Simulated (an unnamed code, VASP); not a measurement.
CsCl: VASP beside the unnamed code

```xyz
2
Lattice="0.0000 3.4836 3.4836 3.4836 0.0000 3.4836 3.4836 3.4836 0.0000" Properties=species:S:1:pos:R:3 pbc="T T T"
Cs    0.0000    0.0000    0.0000
Cl    3.4836    3.4836    3.4836
```

Alike in both runs: task single point; functional PBE; dispersion D3(BJ); k mesh 6 × 6 × 6; occupations gaussian, width 0.02 eV; no spin polarisation.

|  | VASP | unnamed code |
| --- | --- | --- |
| version | VASP 6.6.1 | unnamed code |
| potentials or method | VASP PAW PBE potentials, release 64 (Cs_sv, Cl), cutoff 500 eV | scalar-relativistic, plane waves, PAW |
| valence electrons in the cell | 16 | 16 |

```tsv
	VASP	unnamed code	unnamed code less VASP
gap on the k mesh at the Fermi level (eV)	4.96	4.97	+0.010
pressure (GPa)	0.0	0.0	-0.01
```

Neither program's run includes spin-orbit coupling.

Time and hardware:

- unnamed code: 3.5 s of wall time on 1 thread of an AMD EPYC (Zen 3), started by `dft run input.yaml --threads 1 --pin off --max-ram 2560MiB --backend cpu --events-out ev --progress --plain --runs-dir out`.

Each run was timed once on a host shared with other jobs, which can slow it. A run may also have computed things that aren't shown. The unnamed code was a development build. These times show the scale of the cost.
